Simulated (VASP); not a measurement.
Write the native input for VASP 6.6.1 that does the following.

```yaml
Task: relaxation of cell and atoms
Functional: PBE
Potentials_or_basis: VASP PAW PBE potentials, release 64 (Li_sv, Sn_d)
Cutoff: 600 eV
k_mesh: 6 × 6 × 6
Occupations: gaussian, width 0.1 eV
Spin: no spin polarisation
Dipole_correction: no
Further_INCAR_settings: ALGO = Normal; EDIFF = 1e-06; IBRION = 2; EDIFFG = -0.04; NSW = 90; ISIF = 3
```

The structure of LiSn2 lies in POSCAR:

```
LiSn2
1.0
    5.0825560164      0.0000000000      0.0000000000
   -2.5412780082      4.4016226263      0.0000000000
    0.0000000000      0.0000000000      3.4819185252
Li Sn
1 2
Direct
    0.0000000000      0.0000000000      0.5000000000
    0.3333333333      0.6666666667      0.0000000000
    0.6666666667      0.3333333333      0.0000000000
```

The cell was generated, and may not be a known phase.

The input as run:

INCAR

```
  ALGO = Normal
  EDIFF = 1E-6
  EDIFFG = -0.04
  ENCUT = 600
  GGA = PE
  IBRION = 2
  ISIF = 3
  ISMEAR = 0
  LASPH = T
  LCHARG = F
  LREAL = F
  LWAVE = F
  NELM = 80
  NSW = 90
  PREC = Accurate
  SIGMA = 0.1
```

KPOINTS

```
k-points
0
Gamma
  6 6 6
```

Potentials or basis: VASP PAW PBE potentials, release 64 (Li_sv, Sn_d).

The run is started by

```console
$ cat potpaw_PBE.64/Li_sv/POTCAR potpaw_PBE.64/Sn_d/POTCAR > POTCAR
$ mpirun -np 1 vasp_std > vasp.out
```

It gave:

- Relaxed volume: 24.77 Å³/atom
- Relaxed cell: a = 5.215 Å, b = 5.215 Å, c = 3.154 Å, α = 90.00°, β = 90.00°, γ = 120.00°
- Space group after relaxing (to 0.1 Å): P6/mmm (No. 191)
- Energy gained by relaxing: 81.2 meV/atom
- Ionic steps: 9
- Pressure after relaxing: 0.0 GPa
- Band gap on the k mesh: zero (an odd number of electrons rules out a gap without spin polarisation)

Caveat: the cutoff is under 1.25 times the usual one of these potentials, so pressure, stress and relaxed cells hold a basis-set (Pulay) error; spin-orbit coupling is left out, which moves the levels of the heavy elements.

It took 2.3 min on 1 thread of Intel(R) Xeon(R) 6975P-C (Granite Rapids), on a shared host, peak memory 0.24 GiB.
